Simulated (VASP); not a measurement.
Cr:

```
CELL_PARAMETERS angstrom
2.34843 0.00000 0.00000
0.00000 2.34843 0.00000
0.00000 0.00000 2.34843
ATOMIC_POSITIONS crystal
Cr 0.00000 0.00000 0.00000
```

This isn't the form of Cr at room conditions, which is bcc.

| Quantity | Value |
| --- | --- |
| Program | VASP 6.6.1 |
| Task | relaxation of cell and atoms |
| Functional | r2SCAN |
| Potentials or basis | VASP PAW PBE potentials, release 64 (Cr_pv) |
| Cutoff | 550 eV |
| k mesh | 13 × 13 × 13 |
| Occupations | fermi-dirac, width 0.1 eV |
| Spin | no spin polarisation |

At the start: pressure -6.5 GPa; volume 12.95 Å³/atom.

Problem. Where does the relaxation end?

Solution. Over 3 steps the energy falls by 9.3 meV/atom and the volume is 12.51 Å³/atom (-3.4 %); space group Pm-3m (No. 221, to 0.1 Å) before and after.

Step by step:
```
step  energy change (eV)  largest force (eV/Å)  pressure (GPa)  volume (Å³)
   1              0.0000                0.0000           -6.54        12.95
   2              0.0056                0.0000            9.49        11.99
   3             -0.0093                0.0000           -0.06        12.51
```

Final structure:
```
CELL_PARAMETERS angstrom
2.32161 0.00000 0.00000
0.00000 2.32161 0.00000
0.00000 0.00000 2.32161
ATOMIC_POSITIONS crystal
Cr 0.00000 0.00000 0.00000
```

Caveat: the PAW data sets were made with another functional, which shifts forces and pressure a little; the run has no spin polarisation.

Time and hardware: the r2SCAN cell relaxation behind this took 2.6 min of wall time on one MPI rank of Intel Xeon (Emerald Rapids). Command: `mpirun -np 1 vasp_std > vasp.out`. The host was shared, so the time is rough.
